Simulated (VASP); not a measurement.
# AlAs in VASP: further runs, part 2 of 2

VASP 6.6.1. Earlier steps stand in the parts before.

## 5. Single point, PBE+D3(BJ) (layers slid over each other)

Input file INCAR:

```
SYSTEM = AlAs
ALGO = Normal ; DIPOL = 0.5 0.5 0.382
EDIFF = 1E-6 ; ENCUT = 400
GGA = PE ; GGA_COMPAT = .False.
IDIPOL = 3 ; ISIF = 2
ISMEAR = 0 ; IVDW = 12
LASPH = .True. ; LCHARG = .False.
LDIPOL = .True. ; LREAL = .False.
LWAVE = .False. ; NBANDS = 16
NELM = 120 ; NELMDL = -8
PREC = Accurate ; SIGMA = 0.05
```

Input file KPOINTS:

```
k-points
0
Gamma
  9 9 1
  0 0 0
```

Input file POSCAR:

```
AlAs
1.0
    4.0381638309      0.0000000000      0.0000000000
   -2.0190819154      3.4971524622      0.0000000000
    0.0000000000      0.0000000000     18.4172773539
Al As
2 2
Direct
    0.3333333333      0.6666666667      0.2692384212
    0.4444444444      1.8888888889      0.5205588844
    0.6666666667      0.3333333333      0.2443357894
    0.7777777778      1.5555555556      0.4956562526
```

Potentials or basis: VASP PAW PBE potentials, release 64 (Al, As).

Started as:

```bash
cat potpaw_PBE.64/Al/POTCAR potpaw_PBE.64/As/POTCAR > POTCAR
mpirun -np 1 vasp_std > vasp.out
```

OUTCAR:

```text
SYSTEM = AlAs
   EDIFF = 1E-6
   ENCUT = 400
   GGA = PE
   ISIF = 2
   ISMEAR = 0
   IVDW = 12
   LASPH = .True.
   LREAL = .False.
   NELM = 120
   NELMDL = -8
   PREC = Accurate
 IVDW          = 12

 ion  position               nearest neighbor table
   1  0.333  0.667  0.269-   3 2.38   3 2.38   3 2.38
   2  0.444  0.889  0.521-   4 2.38   4 2.38   4 2.38
   3  0.667  0.333  0.244-   1 2.38   1 2.38   1 2.38
   4  0.778  0.556  0.496-   2 2.38   2 2.38   2 2.38

  LATTYP: Found a hexagonal cell.
 ALAT       =     4.0381638309
 C/A-ratio  =     4.5608048918

  Lattice vectors:

 A1 = (   4.0381638309,   0.0000000000,   0.0000000000)
 A2 = (  -2.0190819154,   3.4971524622,   0.0000000000)
 A3 = (   0.0000000000,   0.0000000000,  18.4172773539)

Analysis of symmetry for initial positions (statically):
=====================================================================
 Subroutine PRICEL returns:
 Original cell was already a primitive cell.

 Routine SETGRP: Setting up the symmetry group for a
 hexagonal supercell.

 Subroutine GETGRP returns: Found  2 space group operations
 (whereof  2 operations were pure point group operations)
 out of a pool of 24 trial point group operations.

The static configuration has the point symmetry C_1h.

Analysis of symmetry for dynamics (positions and initial velocities):
=====================================================================
 Subroutine PRICEL returns:
 Original cell was already a primitive cell.

 Routine SETGRP: Setting up the symmetry group for a
 hexagonal supercell.

 Subroutine GETGRP returns: Found  2 space group operations
 (whereof  2 operations were pure point group operations)
 out of a pool of 24 trial point group operations.

The dynamic configuration has the point symmetry C_1h.

 Subroutine INISYM returns: Found  2 space group operations
 (whereof  2 operations are pure point group operations),
 and found     1 'primitive' translations
[... 123 lines left out ...]
   GGA     = PE    functional components
   LHFCALC =     F    Hartree Fock is set to
   AEXX    =    0.0000 exact exchange contribution
   IVDW    =    12    specifies the selected vdW correction
   LEPSILON=     F    determine dielectric tensor
   LRPA    =     F    only Hartree local field effects (RPA)
 non-spin polarized calculation
 Gauss-broadening in eV      SIGMA  =   0.05
  energy-cutoff  :      400.00
  volume of cell :      260.09
 maximum number of plane-waves:      4789
   NGX = 13   NGY = 13   NGZ = 61

 number of electron      16.0000000 magnetization

 dipolmoment           0.000000      0.000000     -0.124161 electrons x Angstroem

 Free energy of the ion-electron system (eV)
  ---------------------------------------------------
  ext. energy  EPLUGINS =         0.00000000
  ---------------------------------------------------
  free energy    TOTEN  =       -16.75448180 eV

  energy without entropy =      -16.75448180  energy(sigma->0) =      -16.75448180

 E-fermi :  -1.3745     XC(G=0):  -4.1432

 val. band max:       -1.6360210112   @ k =   0.3333   0.3333   0.0000
 cond. band min:      -0.6933801133   @ k =   0.0000   0.0000   0.0000
 fundamental gap:      0.9426408979
 Fermi energy:        -1.3745002558

 k-point     1 :       0.0000    0.0000    0.0000
  band No.  band energies     occupation
      1     -13.3502      2.00000
      2     -12.5564      2.00000
      3      -4.6710      2.00000
      4      -3.6350      2.00000
      5      -3.0041      2.00000
      6      -3.0005      2.00000
[... 433 lines left out ...]
      3      -7.3749      2.00000
      4      -6.5787      2.00000
      5      -5.3033      2.00000
      6      -4.5132      2.00000
[... 8 lines left out ...]
     15       4.2232      0.00000
     16       4.8931      0.00000

 [... further k-points ...]

------------------------ aborting loop because EDIFF is reached ----------------------------------------

 vacuum level on the upper side and lower side of the slab       (xc-potential included)        -0.791         0.751

 Edisp (eV)   -0.66698

 E8    (eV) :    -0.2977

  FORCE on cell =-STRESS in cart. coord.  units (eV):
  Direction    XX          YY          ZZ          XY          YZ          ZX
  --------------------------------------------------------------------------------------
  -------------------------------------------------------------------------------------
  Total      -0.04470     0.03147    -0.32385     0.00000     0.14060     0.00000
  in kB      -0.27538     0.19384    -1.99493     0.00000     0.86613     0.00000
  external pressure =       -0.69 kB  Pullay stress =        0.00 kB

 VOLUME and BASIS-vectors are now :
 -----------------------------------------------------------------------------
  energy-cutoff  :      400.00
  volume of cell :      260.09
      direct lattice vectors                 reciprocal lattice vectors
     4.038163831  0.000000000  0.000000000     0.247637303  0.142973464  0.000000000
    -2.019081915  3.497152462  0.000000000     0.000000000  0.285946927  0.000000000
     0.000000000  0.000000000 18.417277354     0.000000000  0.000000000  0.054296842

 POSITION                                       TOTAL-FORCE (eV/Angst)
 -----------------------------------------------------------------------------------
     -0.00000      2.33143      4.95864         0.000000      0.007883      0.060946
     -0.00000      3.10858      9.58728        -0.000000     -0.004156     -0.003621
      2.01908      1.16572      4.50000        -0.000000     -0.037978      0.010600
      2.01908      1.94286      9.12864         0.000000      0.034252     -0.067925
 -----------------------------------------------------------------------------------
    total drift:                                0.000000      0.000096      0.000047

  FREE ENERGIE OF THE ION-ELECTRON SYSTEM (eV)
  ---------------------------------------------------
  free  energy   TOTEN  =       -17.4214612208 eV

  energy  without entropy=      -17.4214612208  energy(sigma->0) =      -17.42146122

 vacuum level on the upper side and lower side of the slab         2.286         3.909
```

OSZICAR:

```text
N       E                     dE             d eps       ncg     rms          rms(c)
DAV:   1     0.609516122618E+02    0.60952E+02   -0.41368E+03   800   0.566E+02
DAV:   2    -0.104864013747E+02   -0.71438E+02   -0.64748E+02  1128   0.110E+02
DAV:   3    -0.174601219269E+02   -0.69737E+01   -0.68977E+01  1088   0.374E+01
DAV:   4    -0.176866090569E+02   -0.22649E+00   -0.22634E+00  1056   0.818E+00
[... 15 lines left out ...]
DAV:  20    -0.167544466206E+02   -0.99297E-04   -0.60841E-06  1032   0.924E-03    0.201E-03
DAV:  21    -0.167544671955E+02   -0.20575E-04   -0.14755E-06   952   0.386E-03    0.114E-03
DAV:  22    -0.167544798504E+02   -0.12655E-04   -0.46413E-07   896   0.257E-03    0.681E-04
DAV:  23    -0.167544811815E+02   -0.13312E-05   -0.70317E-08   896   0.950E-04    0.442E-04
DAV:  24    -0.167544817977E+02   -0.61621E-06   -0.65165E-08   856   0.965E-04
   1 F= -.17421461E+02 E0= -.17421461E+02  d E =-.915885E-15
```

stdout:

```text
POSCAR found type information on POSCAR AlAs
 POSCAR found :  2 types and       4 ions
 scaLAPACK will be used
 LDA part: xc-table for (Slater+PW92), standard interpolation
 POSCAR, INCAR and KPOINTS ok, starting setup
 FFT: planning ... GRIDC
 FFT: planning ... GRID_SOFT
 FFT: planning ... GRID
 WAVECAR not read
 entering main loop
```

It took 1.9 min on 1 thread of Intel Xeon 8481C, shared host; peak memory 0.32 GiB.

What came out:

```
Free energy                : -17.4215 eV
Largest force              : 0.076 eV/Å
Band gap on the k mesh     : 0.94 eV (least direct gap 1.20 eV)
Dispersion energy per atom : -0.167 eV
```

Forces on the atoms (eV/Å):
```
Al   0.000  0.008  0.061
Al   0.000 -0.004 -0.004
As   0.000 -0.038  0.011
As   0.000  0.034 -0.068
```

Caveat: the cell differs from its parent crystal (layers slid over each other).

## 6. Overview

```tsv
cell	gap on the mesh (eV)	largest force (eV/Å)
as given, atomic positions A	0.88	0.13
as given, atomic positions B	0.91	0.09
as given, atomic positions C	1.03	0.10
as given, atomic positions D	0.94	0.08
```

Alike in all rows: task single point; level PBE+D3(BJ); potentials or basis VASP PAW PBE potentials, release 64 (Al, As); no spin polarisation; k mesh 9 × 9 × 1; cutoff (eV) 400; smearing gaussian 0.05 eV.

Total energies depend on the potentials used, so only differences within one code and one set of settings carry meaning.
